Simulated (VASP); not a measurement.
Write the native input for VASP 6.6.1 that does the following.

* Task: single point
* Functional: PBEsol
* Dispersion: D3(BJ)
* Potentials or basis: VASP PAW PBE potentials, release 64 (Se, W_sv)
* Cutoff: 400 eV
* k mesh: 12 × 12 × 1
* Occupations: gaussian, width 0.03 eV
* Spin: no spin polarisation
* Dipole correction: yes
* Further INCAR settings: ALGO = Normal; EDIFF = 1e-06; NBANDS = 20; NELMDL = -8

The structure of WSe2 lies in POSCAR:

```
WSe2
1.0
    3.2404417977      0.0000000000      0.0000000000
   -1.6202208989      2.8063049163      0.0000000000
    0.0000000000      0.0000000000     30.5199999966
Se W
2 1
Direct
    0.6666666667      0.3333333333      0.2293356846
    0.6666666667      0.3333333333      0.3394716549
    0.3333333333      0.6666666667      0.2844036698
```

The input as run:

INCAR

```
  PREC = Accurate
  ENCUT = 400
  EDIFF = 1E-6
  ISMEAR = 0
  SIGMA = 0.03
  LREAL = False
  LASPH = True
  NELM = 120
  ALGO = Normal
  ISIF = 2
  LWAVE = False
  LCHARG = False
  LDIPOL = True
  IDIPOL = 3
  DIPOL = 0.5 0.5 0.284
  GGA = PS
  IVDW = 12
  NBANDS = 20
  GGA_COMPAT = False
  NELMDL = -8
```

KPOINTS

```
Automatic mesh
0
Gamma
  12 12 1
```

Potentials or basis: VASP PAW PBE potentials, release 64 (Se, W_sv).

Run with:

```bash
$ cat potpaw_PBE.64/Se/POTCAR potpaw_PBE.64/W_sv/POTCAR > POTCAR
$ mpirun -np 1 vasp_std > vasp.out
```

Results of the run:

```
Largest force              : 0.065 eV/Å
Band gap on the k mesh     : 1.65 eV (least direct gap 1.81 eV)
Dispersion energy per atom : -0.292 eV
```

Caveat: the PAW data sets were made with another functional, which shifts forces and pressure a little; spin-orbit coupling is left out, which moves the levels of the heavy elements.

It took 4 min on 1 thread of Intel(R) Xeon(R) Processor (Emerald Rapids), with other jobs on the host, peak memory 0.36 GiB.
